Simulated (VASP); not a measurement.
# VN (rocksalt type) (Fm-3m) in VASP: further runs

The runs below take VN (rocksalt type) through single point, with PBEsol.

Program: VASP 6.6.1. These are calculated values, not measurements. Logs are shortened: lines on timing, memory, paths and dates and some standing lists are left out, and cuts for length are marked.

**1. The cell of the first run**

The structure is cubic, space group Fm-3m (No. 225). Conventional cell: a = 3.782 Å, b = 3.782 Å, c = 3.782 Å, α = 90.00°, β = 90.00°, γ = 90.00°. Within 2.5 Å of V (site symmetry m-3m) lie 6 N at 1.89 Å. Within 2.5 Å of N (site symmetry m-3m) lie 6 V at 1.89 Å.

**2. Single point, PBEsol (volume scaled by 0.8)**

Contents of INCAR:

```
SYSTEM = VN
PREC = Accurate
ENCUT = 600
EDIFF = 1E-6
ISMEAR = -1
SIGMA = 0.1
LREAL = .FALSE.
LASPH = .TRUE.
NELM = 120
ALGO = Normal
ISIF = 2
LWAVE = .FALSE.
LCHARG = .FALSE.
GGA = PS
NBANDS = 16
GGA_COMPAT = .FALSE.
```

Contents of KPOINTS:

```
Automatic mesh
0
G
  17 17 17
  0 0 0
```

Contents of POSCAR:

```
VN
1.0
    0.0000000000      1.8911755409      1.8911755409
    1.8911755409      0.0000000000      1.8911755409
    1.8911755409      1.8911755409      0.0000000000
V N
1 1
Direct
    0.0000000000      0.0000000000      0.0000000000
    0.5000000000      0.5000000000      0.5000000000
```

Potentials or basis: VASP PAW PBE potentials, release 64 (V_sv, N).

On the command line:

```
$ cat potpaw_PBE.64/V_sv/POTCAR potpaw_PBE.64/N/POTCAR > POTCAR
$ mpirun -np 1 vasp_std > vasp.out
```

OUTCAR:

```text
SYSTEM = VN
   PREC = Accurate
   ENCUT = 600
   EDIFF = 1E-6
   ISMEAR = -1
   LREAL = .FALSE.
   LASPH = .TRUE.
   NELM = 120
   ISIF = 2
   GGA = PS

 ion  position               nearest neighbor table
   1  0.000  0.000  0.000-   2 1.89   2 1.89   2 1.89   2 1.89   2 1.89   2 1.89
   2  0.500  0.500  0.500-   1 1.89   1 1.89   1 1.89   1 1.89   1 1.89   1 1.89

  LATTYP: Found a face centered cubic cell.
 ALAT       =     3.7823510818

  Lattice vectors:

 A1 = (   0.0000000000,   1.8911755409,   1.8911755409)
 A2 = (   1.8911755409,   0.0000000000,   1.8911755409)
 A3 = (   1.8911755409,   1.8911755409,   0.0000000000)

Analysis of symmetry for initial positions (statically):
=====================================================================
 Subroutine PRICEL returns:
 Original cell was already a primitive cell.

 Routine SETGRP: Setting up the symmetry group for a
 face centered cubic supercell.

 Subroutine GETGRP returns: Found 48 space group operations
 (whereof 48 operations were pure point group operations)
 out of a pool of 48 trial point group operations.

The static configuration has the point symmetry O_h .

Analysis of symmetry for dynamics (positions and initial velocities):
=====================================================================
 Subroutine PRICEL returns:
 Original cell was already a primitive cell.

 Routine SETGRP: Setting up the symmetry group for a
 face centered cubic supercell.

 Subroutine GETGRP returns: Found 48 space group operations
 (whereof 48 operations were pure point group operations)
 out of a pool of 48 trial point group operations.

The dynamic configuration has the point symmetry O_h .

 Subroutine INISYM returns: Found 48 space group operations
 (whereof 48 operations are pure point group operations),
 and found     1 'primitive' translations

----------------------------------------------------------------------------------------

                                     Primitive cell

  volume of cell :      13.5277

  direct lattice vectors                    reciprocal lattice vectors
     0.000000000  1.891175541  1.891175541    -0.264385822  0.264385822  0.264385822
     1.891175541  0.000000000  1.891175541     0.264385822 -0.264385822  0.264385822
     1.891175541  1.891175541  0.000000000     0.264385822  0.264385822 -0.264385822

  length of vectors
     2.674526099  2.674526099  2.674526099     0.457929677  0.457929677  0.457929677

  position of ions in fractional coordinates (direct lattice)
[... 78 lines left out ...]
   NELM   =    120;   NELMIN=  2; NELMDL= -5     # of ELM steps
   EDIFF  = 0.1E-05   stopping-criterion for ELM
   LREAL  =      F    real-space projection
   EDIFFG = 0.1E-04   stopping-criterion for IOM
   NSW    =      0    number of steps for IOM
   IBRION =     -1    ionic relax: 0-MD 1-quasi-New 2-CG
   NFREE  =      0    steps in history (QN), initial steepest desc. (CG)
   ISIF   =      2    stress and relaxation
   ISYM   =      2    0-nonsym 1-usesym 2-fastsym
   POTIM  = 0.5000    time-step for ionic-motion
   TEBEG  =    0.0;   TEEND  =   0.0 temperature during run
   PSTRESS=    0.0 pullay stress
   NELECT =      18.0000    total number of electrons
   NUPDOWN=      -1.0000    fix difference up-down
   EMIN   =  10.00;   EMAX   =-10.00  energy-range for DOS
   EFERMI =   0.00;   METHOD = LEGACY
   ISMEAR =    -1;   SIGMA  =   0.10  broadening in eV -4-tet -1-fermi 0-gaus
   EFERMI_NEDOS =   21; number of points for ismear=-14 and -15
   IALGO  =     38    algorithm
   IMIX   =      4    mixing-type and parameters
     AMIX     =   0.40;   BMIX     =  1.00
     AMIX_MAG =   1.60;   BMIX_MAG =  1.00
  volume/ion in A,a.u.               =       6.76        45.64
  Fermi-wavevector in a.u.,A,eV,Ry     =   1.800627  3.402692 44.113606  3.242259
  Thomas-Fermi vector in A             =   2.861316
   LORBIT       =      0    0 simple, 1 ext, 2 COOP (PROOUT), +10 PAW based schemes
   GGA     = PS    functional components
   LHFCALC =     F    Hartree Fock is set to
   AEXX    =    0.0000 exact exchange contribution
   IVDW    =     0    specifies the selected vdW correction
   LEPSILON=     F    determine dielectric tensor
   LRPA    =     F    only Hartree local field effects (RPA)
 non-spin polarized calculation
  energy-cutoff  :      600.00
  volume of cell :       13.53
 maximum number of plane-waves:       467
 NGX is ok and might be reduce to    24
   NGX = 11   NGY = 11   NGZ = 11

 number of electron      17.9999998 magnetization

 Free energy of the ion-electron system (eV)
  ---------------------------------------------------
  ext. energy  EPLUGINS =         0.00000000
  ---------------------------------------------------
  free energy    TOTEN  =       -19.49246109 eV

  energy without entropy =      -19.45332568  energy(sigma->0) =      -19.47289339

 E-fermi :  16.1504     XC(G=0): -15.3751

 val. band max:       16.1493260331   @ k =  -0.1176   0.1765   0.0588
 cond. band min:      16.1723543635   @ k =   0.2353   0.0588   0.0000
 fundamental gap:      0.0230283304
 Fermi energy:        16.1504091833

 k-point     1 :       0.0000    0.0000    0.0000
  band No.  band energies     occupation
      1     -49.1298      2.00000
      2     -22.6215      2.00000
      3     -22.6215      2.00000
      4     -22.6215      2.00000
      5      -3.7883      2.00000
      6      13.3843      2.00000
[... 433 lines left out ...]
      3     -22.6755      2.00000
      4     -22.6270      2.00000
      5      -3.1402      2.00000
      6      10.7356      2.00000
[... 8 lines left out ...]
     15      31.0369      0.00000
     16      38.1100      0.00000

 [... further k-points ...]

------------------------ aborting loop because EDIFF is reached ----------------------------------------

  FORCE on cell =-STRESS in cart. coord.  units (eV):
  Direction    XX          YY          ZZ          XY          YZ          ZX
  --------------------------------------------------------------------------------------
  -------------------------------------------------------------------------------------
  Total       10.5200625     10.5200625     10.5200625      0.0000000      0.0000000      0.0000000
  in kB     1245.9579294   1245.9579294   1245.9579294      0.0000000      0.0000000      0.0000000
  external PRESSURE =    1245.9579294 kB  Pullay stress =       0.0000000 kB

 VOLUME and BASIS-vectors are now :
 -----------------------------------------------------------------------------
  energy-cutoff  :      600.00
  volume of cell :       13.53
      direct lattice vectors                 reciprocal lattice vectors
     0.000000000  1.891175541  1.891175541    -0.264385822  0.264385822  0.264385822
     1.891175541  0.000000000  1.891175541     0.264385822 -0.264385822  0.264385822
     1.891175541  1.891175541  0.000000000     0.264385822  0.264385822 -0.264385822

 POSITION                                       TOTAL-FORCE (eV/Angst)
 -----------------------------------------------------------------------------------
      0.00000      0.00000      0.00000         0.000000      0.000000     -0.000000
      1.89118      1.89118      1.89118        -0.000000     -0.000000      0.000000
 -----------------------------------------------------------------------------------
    total drift:                                0.000000     -0.000000     -0.000000

  FREE ENERGIE OF THE ION-ELECTRON SYSTEM (eV)
  ---------------------------------------------------
  free  energy   TOTEN  =       -19.4924610889 eV

  energy  without entropy=      -19.4533256829  energy(sigma->0) =      -19.47289339
```

OSZICAR:

```text
N       E                     dE             d eps       ncg     rms          rms(c)
DAV:   1     0.146738936989E+03    0.14674E+03   -0.10668E+04  5312   0.148E+03
DAV:   2    -0.201030875760E+02   -0.16684E+03   -0.15950E+03  5616   0.401E+02
DAV:   3    -0.244818365554E+02   -0.43787E+01   -0.43593E+01  5744   0.715E+01
DAV:   4    -0.245012120411E+02   -0.19375E-01   -0.19374E-01  6544   0.518E+00
DAV:   5    -0.245013257540E+02   -0.11371E-03   -0.11371E-03  5872   0.385E-01    0.504E+01
DAV:   6    -0.200031237589E+02    0.44982E+01   -0.17825E+01  6816   0.624E+01    0.124E+01
DAV:   7    -0.195832862572E+02    0.41984E+00   -0.32537E+00  5640   0.241E+01    0.160E+01
DAV:   8    -0.195360052057E+02    0.47281E-01   -0.57241E-01  5440   0.110E+01    0.440E+00
DAV:   9    -0.194919738169E+02    0.44031E-01   -0.11894E-01  5504   0.501E+00    0.221E-01
DAV:  10    -0.194924772729E+02   -0.50346E-03   -0.49055E-03  5712   0.724E-01    0.241E-01
DAV:  11    -0.194924796553E+02   -0.23824E-05   -0.97950E-05  6096   0.104E-01    0.909E-02
DAV:  12    -0.194924631128E+02    0.16543E-04   -0.68549E-05  7144   0.101E-01    0.177E-02
DAV:  13    -0.194924610986E+02    0.20142E-05   -0.10372E-05  5744   0.434E-02    0.433E-03
DAV:  14    -0.194924610889E+02    0.96920E-08   -0.26732E-07  2944   0.594E-03
   1 F= -.19492461E+02 E0= -.19472893E+02  d E =-.391354E-01
```

It took 18 s on 1 thread of Intel Xeon 6975P-C (Granite Rapids), shared host; peak memory 0.17 GiB.

Results:

* Free energy: -19.4925 eV
* Pressure: 124.6 GPa
* Band gap on the k mesh: zero (band 9 reaches 17.07 eV, above the bottom of band 10 at 13.86 eV)

Caveat: the PAW data sets were made with another functional, which shifts forces and pressure a little; the run has no spin polarisation.

**3. Single point, PBEsol (volume scaled by 0.8)**

Contents of INCAR:

```
  PREC = Accurate
  ENCUT = 600
  EDIFF = 1E-6
  ISMEAR = -1
  SIGMA = 0.1
  LREAL = F
  LASPH = T
  NELM = 120
  ALGO = Normal
  ISIF = 2
  LWAVE = F
  LCHARG = F
  GGA = PS
  NBANDS = 16
  GGA_COMPAT = F
```

Contents of KPOINTS:

```
regular mesh
0
Gamma
  17 17 17
```

POSCAR is that of step 2.

Potentials or basis: VASP PAW PBE potentials, release 64 (V_sv, N).

On the command line:

```
$ cat potpaw_PBE.64/V_sv/POTCAR potpaw_PBE.64/N/POTCAR > POTCAR
$ mpirun -np 1 vasp_std > vasp.out
```

It took 22 s on 1 thread of Intel Xeon 6975P-C (Granite Rapids), shared host; peak memory 0.17 GiB.

The run converged. Its results:

* Free energy: -19.4925 eV
* Pressure: 124.6 GPa
* Band gap on the k mesh: zero (band 9 reaches 17.07 eV, above the bottom of band 10 at 13.86 eV)

Levels at points of the mesh, in eV from the Fermi level:
| k point | band 5 | band 6 | band 7 | band 8 | band 9 | band 10 | band 11 | band 12 | band 13 | band 14 |
| --- | --- | --- | --- | --- | --- | --- | --- | --- | --- | --- |
| (0.00, 0.00, 0.00) | -19.94 | -2.77 | -2.77 | -2.77 | -2.29 | -2.29 | -2.29 | -0.71 | -0.71 | 9.38 |

Caveat: the PAW data sets were made with another functional, which shifts forces and pressure a little; the run has no spin polarisation.

**4. Single point, PBEsol (volume scaled by 0.88)**

Contents of INCAR:

```
SYSTEM = VN
PREC = Accurate ; ENCUT = 600
EDIFF = 1E-6 ; ISMEAR = -1
SIGMA = 0.1 ; LREAL = .FALSE.
LASPH = .TRUE. ; NELM = 120
ALGO = Normal ; ISIF = 2
LWAVE = .FALSE. ; LCHARG = .FALSE.
GGA = PS ; NBANDS = 16
GGA_COMPAT = .FALSE.
```

Contents of KPOINTS:

```
regular mesh
0
G
  17 17 17
  0 0 0
```

Contents of POSCAR:

```
VN
1.0
    0.0000000000      1.9522229057      1.9522229057
    1.9522229057      0.0000000000      1.9522229057
    1.9522229057      1.9522229057      0.0000000000
V N
1 1
Direct
    0.0000000000      0.0000000000      0.0000000000
    0.5000000000      0.5000000000      0.5000000000
```

On the command line:

```
$ cat potpaw_PBE.64/V_sv/POTCAR potpaw_PBE.64/N/POTCAR > POTCAR
$ mpirun -np 1 vasp_std > vasp.out
```

Wall time 18 s (1 thread of Intel Xeon 6975P-C (Granite Rapids), shared host); peak memory 0.17 GiB.

It converged, with:

```
Free energy            : -20.2490 eV
Pressure               : 58.6 GPa
Band gap on the k mesh : zero (band 9 reaches 15.24 eV, above the bottom of band 10 at 12.48 eV)
```

Levels at points of the mesh, in eV from the Fermi level:
| k point | band 5 | band 6 | band 7 | band 8 | band 9 | band 10 | band 11 | band 12 | band 13 | band 14 |
| --- | --- | --- | --- | --- | --- | --- | --- | --- | --- | --- |
| (0.00, 0.00, 0.00) | -19.21 | -2.56 | -2.56 | -2.56 | -1.98 | -1.98 | -1.98 | -0.62 | -0.62 | 8.00 |

Caveat: the PAW data sets were made with another functional, which shifts forces and pressure a little; the run has no spin polarisation.

**5. Single point, PBEsol (volume scaled by 0.88)**

Contents of INCAR:

```
PREC = Accurate
ENCUT = 600
EDIFF = 1E-6
ISMEAR = -1
SIGMA = 0.1
LREAL = F
LASPH = T
NELM = 120
ALGO = Normal
ISIF = 2
LWAVE = F
LCHARG = T
GGA = PS
LELF = T
LVHAR = T
NBANDS = 16
GGA_COMPAT = F
```

Contents of KPOINTS:

```
regular mesh
0
Gamma
  17 17 17
```

POSCAR is that of step 4.

On the command line:

```
$ cat potpaw_PBE.64/V_sv/POTCAR potpaw_PBE.64/N/POTCAR > POTCAR
$ mpirun -np 1 vasp_std > vasp.out
```

Wall time 18 s (1 thread of Intel Xeon 6975P-C (Granite Rapids), shared host); peak memory 0.17 GiB.

It converged, with:

```
Free energy            : -20.2490 eV
Pressure               : 58.6 GPa
Band gap on the k mesh : zero (band 9 reaches 15.24 eV, above the bottom of band 10 at 12.48 eV)
```

Levels at points of the mesh, in eV from the Fermi level:
```
           k point  band 5  band 6  band 7  band 8  band 9  band 10  band 11  band 12  band 13  band 14
(0.00, 0.00, 0.00)  -19.21   -2.56   -2.56   -2.56   -1.98    -1.98    -1.98    -0.62    -0.62     8.00
```

Caveat: the PAW data sets were made with another functional, which shifts forces and pressure a little; the run has no spin polarisation.
